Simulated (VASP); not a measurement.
Set up this calculation in VASP 6.6.1, as the native input.

| Item | Value |
| --- | --- |
| Task | single point |
| Functional | LDA |
| Potentials or basis | VASP PAW LDA potentials, release 64 (Na_pv, Hg) |
| Cutoff | 520 eV |
| k mesh | 5 × 5 × 6 |
| Occupations | fermi-dirac, width 0.1 eV |
| Spin | no spin polarisation |
| Dipole correction | no |
| Further INCAR settings | ALGO = Normal; EDIFF = 1e-06; NBANDS = 22 |

The structure of NaHg2 lies in POSCAR:

```
NaHg2
1.0
    5.1254740922     -0.0201234277      0.0004206988
   -2.5801559813      4.3945098637      0.0583769719
    0.0002704493      0.0434521798      3.2567799434
Na Hg
1 2
Direct
    0.0033700000      0.9950500000      0.0701500000
    0.3371900000      0.6537800000      0.4530700000
    0.6251900000      0.3019400000      0.4845300000
```

One way to write it, as run:

INCAR

```
PREC = Accurate
ENCUT = 520
EDIFF = 1E-6
ISMEAR = -1
SIGMA = 0.1
LREAL = F
LASPH = T
NELM = 80
ALGO = Normal
ISIF = 2
LWAVE = F
LCHARG = T
GGA = CA
LELF = T
LVHAR = T
NBANDS = 22
```

KPOINTS

```
regular mesh
0
Gamma
  5 5 6
```

Potentials or basis: VASP PAW LDA potentials, release 64 (Na_pv, Hg).

Command:

```sh
$ cat potpaw_LDA.64/Na_pv/POTCAR potpaw_LDA.64/Hg/POTCAR > POTCAR
$ mpirun -np 1 vasp_std > vasp.out
```

Results of the run:

```yaml
Pressure: -2.5 GPa
Largest_force: 0.551 eV/Å
```

Wall time 27 s on 1 thread of Intel(R) Xeon(R) 6975P-C (Granite Rapids), on a shared host, peak memory 0.23 GiB.
